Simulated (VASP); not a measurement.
# Ge (Fd-3m) in VASP: notebook

Ge is run at these levels: r2SCAN; tasks: relaxation of cell and atoms, single point.

All numbers are computed with VASP 6.6.1; they aren't measurements. Logs are shortened: lines on timing, memory, paths and dates and some standing lists are left out, and cuts for length are marked.

**Experimental background.**

From “Electronic and optical properties of SixGe1-x-ySny alloys lattice-matched to Ge”, 2021, arxiv:2109.02782, for a bulk crystal of Ge at 300 K: band gap 0.807 eV (direct).

The runs below are set against these values where they give the same quantity.

**1. The cell of the first run**

The structure is cubic, space group Fd-3m (No. 227). The conventional cell has a = 5.658 Å, b = 5.658 Å, c = 5.658 Å, α = 90.00°, β = 90.00°, γ = 90.00°. Within 3.2 Å of Ge (site symmetry -43m) lie 4 Ge at 2.45 Å.

**2. Relaxation of cell and atoms, r2SCAN**

Input file POSCAR:

```
Ge
1.0
    0.0000000000      2.8289100000      2.8289100000
    2.8289100000      0.0000000000      2.8289100000
    2.8289100000      2.8289100000      0.0000000000
Ge
2
Direct
    0.0000000000      0.0000000000      0.0000000000
    0.2500000000      0.2500000000      0.2500000000
```

Input file INCAR.step1:

```
SYSTEM = Ge
PREC     = Accurate       ! precision mode
ENCUT    = 550            ! plane-wave cutoff, eV
ISMEAR   = 0              ! smearing method
SIGMA    = 0.01           ! smearing width, eV
LREAL    = .FALSE.        ! projectors in reciprocal space
LASPH    = .TRUE.         ! aspherical terms in the spheres
NELM     = 120            ! most SCF steps
GGA      = PE             ! functional
ALGO     = Normal         ! electronic algorithm
EDIFF    = 1E-5           ! SCF threshold, eV
LWAVE    = .TRUE.         ! write WAVECAR
LCHARG   = .FALSE.        ! write CHGCAR
GGA_COMPAT= .FALSE.      
IBRION   = 2              ! ionic algorithm
ISIF     = 3              ! what is computed and relaxed
EDIFFG   = -0.005         ! ionic threshold
NELMIN   = 4            
NSW      = 100            ! ionic steps
```

Input file INCAR.step2:

```
SYSTEM = Ge
PREC     = Accurate       ! precision mode
ENCUT    = 550            ! plane-wave cutoff, eV
EDIFF    = 1E-7           ! SCF threshold, eV
ISMEAR   = 0              ! smearing method
SIGMA    = 0.01           ! smearing width, eV
LREAL    = .FALSE.        ! projectors in reciprocal space
LASPH    = .TRUE.         ! aspherical terms in the spheres
NELM     = 120            ! most SCF steps
ALGO     = Normal         ! electronic algorithm
ISIF     = 3              ! what is computed and relaxed
LWAVE    = .FALSE.        ! write WAVECAR
LCHARG   = .FALSE.        ! write CHGCAR
METAGGA  = R2SCAN         ! meta-GGA
LMIXTAU  = .TRUE.       
IBRION   = 2              ! ionic algorithm
NSW      = 60             ! ionic steps
EDIFFG   = -0.02          ! ionic threshold
ISTART   = 1            
GGA_COMPAT= .FALSE.      
NELMIN   = 4
```

Input file KPOINTS:

```
Automatic mesh
0
G
  5 5 5
  0 0 0
```

Potentials or basis: VASP PAW PBE potentials, release 64 (Ge_d).

The run is started by

```sh
$ cat potpaw_PBE.64/Ge_d/POTCAR > POTCAR
$ cp INCAR.step1 INCAR
$ mpirun -np 1 vasp_std > vasp.out
$ cp INCAR.step2 INCAR
$ mpirun -np 1 vasp_std > vasp.out
```

OUTCAR:

```text
SYSTEM = Ge
   PREC = Accurate
   ENCUT = 550
   EDIFF = 1E-7
   ISMEAR = 0
   LREAL = .FALSE.
   LASPH = .TRUE.
   NELM = 120
   ISIF = 3
   METAGGA = R2SCAN
   IBRION = 2
   NSW = 60
   EDIFFG = -0.02
   ISTART = 1
   NELMIN = 4

 ion  position               nearest neighbor table
   1  0.000  0.000  0.000-   2 2.45   2 2.45   2 2.45   2 2.45
   2  0.250  0.250  0.250-   1 2.45   1 2.45   1 2.45   1 2.45

  LATTYP: Found a face centered cubic cell.
 ALAT       =     5.6578200000

  Lattice vectors:

 A1 = (   0.0000000000,   2.8289100000,   2.8289100000)
 A2 = (   2.8289100000,   0.0000000000,   2.8289100000)
 A3 = (   2.8289100000,   2.8289100000,   0.0000000000)

Analysis of symmetry for initial positions (statically):
=====================================================================
 Subroutine PRICEL returns:
 Original cell was already a primitive cell.

 Routine SETGRP: Setting up the symmetry group for a
 face centered cubic supercell.

 Subroutine GETGRP returns: Found 48 space group operations
 (whereof 24 operations were pure point group operations)
 out of a pool of 48 trial point group operations.

The static configuration has the point symmetry T_d .
 The point group associated with its full space group is O_h .

Analysis of symmetry for dynamics (positions and initial velocities):
=====================================================================
 Subroutine PRICEL returns:
 Original cell was already a primitive cell.

 Routine SETGRP: Setting up the symmetry group for a
 face centered cubic supercell.

 Subroutine GETGRP returns: Found 48 space group operations
 (whereof 24 operations were pure point group operations)
 out of a pool of 48 trial point group operations.

The dynamic configuration has the point symmetry T_d .
 The point group associated with its full space group is O_h .

 Subroutine INISYM returns: Found 48 space group operations
 (whereof 24 operations are pure point group operations),
 and found     1 'primitive' translations

----------------------------------------------------------------------------------------

                                     Primitive cell

  volume of cell :      45.2780

  direct lattice vectors                    reciprocal lattice vectors
     0.000000000  2.828910000  2.828910000    -0.176746521  0.176746521  0.176746521
     2.828910000  0.000000000  2.828910000     0.176746521 -0.176746521  0.176746521
     2.828910000  2.828910000  0.000000000     0.176746521  0.176746521 -0.176746521

  length of vectors
     4.000682889  4.000682889  4.000682889     0.306133954  0.306133954  0.306133954

  position of ions in fractional coordinates (direct lattice)
     0.000000000  0.000000000  0.000000000
     0.250000000  0.250000000  0.250000000

  ion indices of the primitive-cell ions
   primitive index   ion index
                 1           1
                 2           2

----------------------------------------------------------------------------------------

 KPOINTS: Automatic mesh

Automatic generation of k-mesh.
 Grid dimensions read from file:
 generate k-points for:    5    5    5

 Generating k-lattice:

  Cartesian coordinates                     Fractional coordinates (reciprocal lattice)
    -0.035349304  0.035349304  0.035349304     0.200000000  0.000000000  0.000000000
     0.035349304 -0.035349304  0.035349304     0.000000000  0.200000000  0.000000000
     0.035349304  0.035349304 -0.035349304     0.000000000  0.000000000  0.200000000

  Length of vectors
     0.061226791  0.061226791  0.061226791

  Shift w.r.t. Gamma in fractional coordinates (k-lattice)
     0.000000000  0.000000000  0.000000000

 Subroutine IBZKPT returns following result:
 ===========================================

 Found     10 irreducible k-points:

 Following reciprocal coordinates:
            Coordinates               Weight
  0.000000  0.000000  0.000000      1.000000
  0.200000  0.000000  0.000000      8.000000
  0.400000  0.000000  0.000000      8.000000
  0.200000  0.200000  0.000000      6.000000
  0.400000  0.200000  0.000000     24.000000
 -0.400000  0.200000  0.000000     24.000000
 -0.200000  0.200000  0.000000     12.000000
  0.400000  0.400000  0.000000      6.000000
 -0.400000  0.400000  0.000000     12.000000
 -0.400000  0.400000  0.200000     24.000000
   k-points           NKPTS =     10   k-points in BZ     NKDIM =     10   number of bands    NBANDS=     18
   number of dos      NEDOS =    301   number of ions     NIONS =      2
   total plane-waves  NPLWV =  32768
   dimension x,y,z NGX =    32 NGY =   32 NGZ =   32
   dimension x,y,z NGXF=    64 NGYF=   64 NGZF=   64
   ions per type =               2
   NGX,Y,Z   is equivalent  to a cutoff of  13.30, 13.30, 13.30 a.u.
   NGXF,Y,Z  is equivalent  to a cutoff of  26.59, 26.59, 26.59 a.u.
 SYSTEM =  Ge
   PREC   = accura    normal or accurate (medium, high low for compatibility)
   ISTART =      1    job   : 0-new  1-cont  2-samecut
   ICHARG =      0    charge: 1-file 2-atom 10-const
   ISPIN  =      1    spin polarized calculation?
   LNONCOLLINEAR =      F non collinear calculations
   LSORBIT =      F    spin-orbit coupling
   LASPH  =      T    aspherical Exc in radial PAW
   ENCUT  =  550.0 eV  40.42 Ry    6.36 a.u.   7.65  7.65  7.65*2*pi/ulx,y,z
   NELM   =    120;   NELMIN=  4; NELMDL=  0     # of ELM steps
   EDIFF  = 0.1E-06   stopping-criterion for ELM
   LREAL  =      F    real-space projection
   EDIFFG = -.2E-01   stopping-criterion for IOM
   NSW    =     60    number of steps for IOM
   IBRION =      2    ionic relax: 0-MD 1-quasi-New 2-CG
   NFREE  =      1    steps in history (QN), initial steepest desc. (CG)
   ISIF   =      3    stress and relaxation
   ISYM   =      2    0-nonsym 1-usesym 2-fastsym
   POTIM  = 0.5000    time-step for ionic-motion
   TEBEG  =    0.0;   TEEND  =   0.0 temperature during run
   PSTRESS=    0.0 pullay stress
   NELECT =      28.0000    total number of electrons
   NUPDOWN=      -1.0000    fix difference up-down
   EMIN   =  10.00;   EMAX   =-10.00  energy-range for DOS
   EFERMI =   0.00;   METHOD = LEGACY
   ISMEAR =     0;   SIGMA  =   0.01  broadening in eV -4-tet -1-fermi 0-gaus
   EFERMI_NEDOS =   21; number of points for ismear=-14 and -15
   IALGO  =     38    algorithm
   IMIX   =      4    mixing-type and parameters
     AMIX     =   0.40;   BMIX     =  1.00
     AMIX_MAG =   1.60;   BMIX_MAG =  1.00
  volume/ion in A,a.u.               =      22.64       152.78
  Fermi-wavevector in a.u.,A,eV,Ry     =   1.394756  2.635708 26.468033  1.945346
  Thomas-Fermi vector in A             =   2.518275
   LORBIT       =      0    0 simple, 1 ext, 2 COOP (PROOUT), +10 PAW based schemes
   METAGGA = R2SCAN    functional components
   LHFCALC =     F    Hartree Fock is set to
   AEXX    =    0.0000 exact exchange contribution
   IVDW    =     0    specifies the selected vdW correction
   LEPSILON=     F    determine dielectric tensor
   LRPA    =     F    only Hartree local field effects (RPA)
 conjugate gradient relaxation of ions
 non-spin polarized calculation
 Gauss-broadening in eV      SIGMA  =   0.01
  energy-cutoff  :      550.00
  volume of cell :       45.28
 maximum number of plane-waves:      1363
   NGX = 15   NGY = 15   NGZ = 15

--------------------------------------- Ionic step        1  -------------------------------------------

 number of electron      28.0000013 magnetization

 Free energy of the ion-electron system (eV)
  ---------------------------------------------------
  ext. energy  EPLUGINS =         0.00000000
  ---------------------------------------------------
  free energy    TOTEN  =       -27.65134194 eV

  energy without entropy =      -27.65134194  energy(sigma->0) =      -27.65134194

------------------------ aborting loop because EDIFF is reached ----------------------------------------

  FORCE on cell =-STRESS in cart. coord.  units (eV):
  Direction    XX          YY          ZZ          XY          YZ          ZX
  --------------------------------------------------------------------------------------
  -------------------------------------------------------------------------------------
  Total        0.1876398      0.1876398      0.1876398      0.0000000     -0.0000000      0.0000000
  in kB        6.6396945      6.6396945      6.6396945      0.0000000     -0.0000000      0.0000000
  external PRESSURE =       6.6396945 kB  Pullay stress =       0.0000000 kB

 VOLUME and BASIS-vectors are now :
 -----------------------------------------------------------------------------
  energy-cutoff  :      550.00
  volume of cell :       45.28
      direct lattice vectors                 reciprocal lattice vectors
     0.000000000  2.828910000  2.828910000    -0.176746521  0.176746521  0.176746521
     2.828910000  0.000000000  2.828910000     0.176746521 -0.176746521  0.176746521
     2.828910000  2.828910000  0.000000000     0.176746521  0.176746521 -0.176746521
[... 37 lines left out ...]
 POSITION                                       TOTAL-FORCE (eV/Angst)
 -----------------------------------------------------------------------------------
      0.00000      0.00000      0.00000        -0.000000     -0.000000     -0.000000
      1.42086      1.42086      1.42086         0.000000      0.000000      0.000000
 -----------------------------------------------------------------------------------
    total drift:                               -0.000000      0.000000      0.000000

  FREE ENERGIE OF THE ION-ELECTRON SYSTEM (eV)
  ---------------------------------------------------
  free  energy   TOTEN  =       -27.6518732271 eV

  energy  without entropy=      -27.6518732271  energy(sigma->0) =      -27.65187323

--------------------------------------- Ionic step        3  -------------------------------------------

 number of electron      28.0000019 magnetization

 Free energy of the ion-electron system (eV)
  ---------------------------------------------------
  ext. energy  EPLUGINS =         0.00000000
  ---------------------------------------------------
  free energy    TOTEN  =       -27.65212421 eV

  energy without entropy =      -27.65212421  energy(sigma->0) =      -27.65212421

 E-fermi :   4.8031     XC(G=0): -10.7645

 val. band max:        4.7336853628   @ k =   0.0000   0.0000   0.0000
 cond. band min:       5.0594850538   @ k =   0.0000   0.0000   0.0000
 fundamental gap:      0.3257996910
 Fermi energy:         4.8031184531

 k-point     1 :       0.0000    0.0000    0.0000
  band No.  band energies     occupation
      1     -20.7457      2.00000
      2     -20.7457      2.00000
      3     -20.7457      2.00000
      4     -20.7073      2.00000
      5     -20.7073      2.00000
      6     -20.4943      2.00000
[... 10 lines left out ...]
     17       7.4400      0.00000
     18       7.4400      0.00000
[... 209 lines left out ...]
 POSITION                                       TOTAL-FORCE (eV/Angst)
 -----------------------------------------------------------------------------------
      0.00000      0.00000      0.00000         0.000000     -0.000000     -0.000000
      1.41847      1.41847      1.41847        -0.000000      0.000000      0.000000
 -----------------------------------------------------------------------------------
    total drift:                               -0.000000      0.000000      0.000000

  FREE ENERGIE OF THE ION-ELECTRON SYSTEM (eV)
  ---------------------------------------------------
  free  energy   TOTEN  =       -27.6521242060 eV

  energy  without entropy=      -27.6521242060  energy(sigma->0) =      -27.65212421

 reached required accuracy - stopping structural energy minimisation
```

Wall time 4.2 min (1 thread of Intel Xeon 8481C, shared host); peak memory 0.19 GiB.

Results:

```yaml
Free_energy: -27.6521 eV
Relaxed_volume: 22.83 Å³/atom
Relaxed_cell: a = 4.012 Å, b = 4.012 Å, c = 4.012 Å, α = 60.00°, β = 60.00°, γ = 60.00°
Space_group_after_relaxing_to_0.1_Å: Fd-3m (No. 227)
Energy_gained_by_relaxing: 0.4 meV/atom
Ionic_steps: 3
Pressure_after_relaxing: 0.0 GPa
Band_gap_on_the_k_mesh: 0.33 eV
```

The path:
```csv
step,energy change (eV),largest force (eV/Å),pressure (GPa),volume (Å³)
1,0.0000,0.0000,0.66,45.28
2,-0.0005,0.0000,-0.32,45.90
3,-0.0008,0.0000,0.00,45.66
```

Final structure:
```cif
data_structure
_symmetry_space_group_name_H-M 'P 1'
_symmetry_Int_Tables_number 1
_cell_length_a 4.0120
_cell_length_b 4.0120
_cell_length_c 4.0120
_cell_angle_alpha 60.000
_cell_angle_beta 60.000
_cell_angle_gamma 60.000
_cell_volume 45.66
loop_
_atom_site_label
_atom_site_type_symbol
_atom_site_fract_x
_atom_site_fract_y
_atom_site_fract_z
_atom_site_occupancy
Ge1 Ge 0.00000 0.00000 0.00000 1
Ge2 Ge 0.25000 0.25000 0.25000 1
```

Caveat: the PAW data sets were made with another functional, which shifts forces and pressure a little; an odd mesh through Γ misses points on the zone boundary, where band edges can lie.

**3. Single point, r2SCAN**

This run uses another cell than the first one, of 22.80 Å³/atom.

Input file POSCAR:

```
Ge
1.0
    0.0000000000      2.8357581583      2.8357581583
    2.8357581583      0.0000000000      2.8357581583
    2.8357581583      2.8357581583      0.0000000000
Ge
2
Direct
    0.0000000000      0.0000000000      0.0000000000
    0.2500000000      0.2500000000      0.2500000000
```

Input file INCAR.step1:

```
SYSTEM = Ge
  PREC = Accurate
  ENCUT = 550
  ISMEAR = 0
  SIGMA = 0.01
  LREAL = .FALSE.
  LASPH = .TRUE.
  NELM = 120
  NBANDS = 21
  GGA = PE
  ALGO = Normal
  EDIFF = 1E-5
  LWAVE = .TRUE.
  LCHARG = .FALSE.
  GGA_COMPAT = .FALSE.
```

Input file INCAR.step2:

```
SYSTEM = Ge
  PREC = Accurate
  ENCUT = 550
  EDIFF = 1E-6
  ISMEAR = 0
  SIGMA = 0.01
  LREAL = .FALSE.
  LASPH = .TRUE.
  NELM = 120
  ALGO = Normal
  ISIF = 2
  LWAVE = .FALSE.
  LCHARG = .FALSE.
  METAGGA = R2SCAN
  LMIXTAU = .TRUE.
  NBANDS = 21
  ISTART = 1
  GGA_COMPAT = .FALSE.
```

KPOINTS is that of step 2.

Potentials or basis: VASP PAW PBE potentials, release 64 (Ge_d).

The run is started by

```sh
$ cat potpaw_PBE.64/Ge_d/POTCAR > POTCAR
$ cp INCAR.step1 INCAR
$ mpirun -np 1 vasp_std > vasp.out
$ cp INCAR.step2 INCAR
$ mpirun -np 1 vasp_std > vasp.out
```

It took 50 s on 1 thread of Intel Xeon (Emerald Rapids), shared host; peak memory 0.18 GiB.

Results (log left out):

- Free energy: -27.6522 eV
- Pressure: 0.1 GPa
- Band gap on the k mesh: 0.34 eV

Levels at points of the mesh, in eV from the valence-band top:
```
           k point  band 10  band 11  band 12  band 13  band 14  band 15  band 16  band 17  band 18  band 19
(0.00, 0.00, 0.00)   -25.21   -13.25     0.00     0.00     0.00     0.34     2.71     2.71     2.71     7.03
```

Caveat: the PAW data sets were made with another functional, which shifts forces and pressure a little; an odd mesh through Γ misses points on the zone boundary, where band edges can lie.

**4. Comparison with measurements**

Step 3. A measured gap of Ge is 0.807 eV (direct; 300 K; “Electronic and optical properties of SixGe1-x-ySny alloys lattice-matched to Ge”, 2021, arxiv:2109.02782); the calculated 0.34 eV misses it by -0.47 eV. 3 values of this kind are on record (0.666 to 0.807 eV); this one was drawn at random among those near their median. Spin-orbit coupling on Ge is left out. The value is that of r2SCAN on a finite k mesh, which can miss the band edges, without temperature or zero-point motion.
